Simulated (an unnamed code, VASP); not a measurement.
# Be16CO: VASP beside the unnamed code

```
Be C O
1.0
     4.52544    0.00000    0.00000
    -2.26272    3.91914    0.00000
     0.00000    0.00000   23.47617
Be C O
16 1 1
Cartesian
  1.1314 0.6532 4.0000
  0.0000 2.6128 4.0000
  3.3941 0.6532 4.0000
  2.2627 2.6128 4.0000
  0.0000 1.3064 5.7834
  -1.1314 3.2660 5.7834
  2.2627 1.3064 5.7834
  1.1314 3.2660 5.7834
  1.1314 0.6532 7.6108
  0.0000 2.6128 7.6108
  3.3941 0.6532 7.6108
  2.2627 2.6128 7.6108
  0.0000 1.3064 9.4762
  -1.1314 3.2660 9.4762
  2.2627 1.3064 9.4762
  1.1314 3.2660 9.4762
  0.0000 1.3064 12.4462
  0.5023 1.0164 13.4508
```

Alike in both runs: task single point; functional PBE; k mesh 6 × 6 × 1; occupations gaussian, width 0.1 eV; no spin polarisation.

|  | VASP | unnamed code |
| --- | --- | --- |
| version | VASP 6.6.1 | unnamed code |
| potentials or method | VASP PAW PBE potentials, release 64 (Be, C_h, O_h) | scalar-relativistic, plane waves, PAW |
| plane-wave cutoff (eV) | 1000 | 420 |
| valence electrons in the cell | 42 | 42 |

The unnamed code gave:

```
gap on the k mesh at the Fermi level (eV) : none
rms of the force components (eV/Å)        : 0.475
```

Task: What did VASP give for the same quantities?

Result: gap on the k mesh at the Fermi level (eV): none; rms of the force components (eV/Å): 0.472.

Atom by atom the forces differ by 0.007 eV/Å (rms over components). A gap of «none» marks a metal or a gap that the smearing closes.

Cost of the runs:

|  | VASP | unnamed code |
| --- | --- | --- |
| wall time | not given | 4.1 s |
| run on | 1 core | 4 threads |
| processor | Intel Xeon Platinum 8375C (Ice Lake) | AMD EPYC 7R13 (Zen 3) |
| launch command | `mpirun -np 1 vasp_std > vasp.out` | `dft run input.yaml --threads 4 --pin off --max-ram 12288MiB --backend cpu --events-out ev --progress --plain --runs-dir out` |

Each time is that of a single run on a shared host, so it is rough. A run may also have computed things that aren't shown. The unnamed code was a development build. These times show the scale of the cost.
